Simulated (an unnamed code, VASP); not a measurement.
HfW: VASP beside the unnamed code

```xyz
6
Lattice="5.2630 0.0000 0.0000 -2.6315 4.5579 0.0000 0.0000 0.0000 4.2463" Properties=species:S:1:pos:R:3 pbc="T T T"
Hf    2.6315    0.0000    0.0000
Hf    1.3158    2.2790    0.0000
Hf   -1.3158    2.2790    0.0000
W     0.0000    0.0000    0.0000
W     0.0000    3.0386    2.1232
W     2.6315    1.5193    2.1232
```

Alike in both runs: task relaxation of cell and atoms; functional PBE; k mesh 6 × 6 × 4; occupations gaussian, width 0.1 eV; no spin polarisation.

|  | VASP | unnamed code |
| --- | --- | --- |
| version | VASP 6.6.1 | unnamed code |
| potentials or method | VASP PAW PBE potentials, release 64 (Hf_pv, W_sv), cutoff 600 eV | scalar-relativistic, plane waves, PAW |
| valence electrons in the cell | 72 | 120 |

The unnamed code gave:

```
gap on the k mesh at the Fermi level, each at its own relaxed structure (eV) : none
relaxed volume (Å³/atom)                                                     : 21.99
relaxed cell length with the largest relative difference (Å)                 : 4.460
```

Question: Which values does VASP return?

Answer: gap on the k mesh at the Fermi level, each at its own relaxed structure (eV): none; relaxed volume (Å³/atom): 21.96; relaxed cell length with the largest relative difference (Å): 4.454.

A gap of «none» marks a metal or a gap that the smearing closes. VASP's potentials hold 72 valence electrons a cell and the unnamed code's 120, so a difference there can come from the potentials and not from the codes.

The k mesh is coarse, so the values compare programs but aren't converged. Spin-orbit coupling is off throughout. Noted on VASP's run: the volume moved by over 15 %.
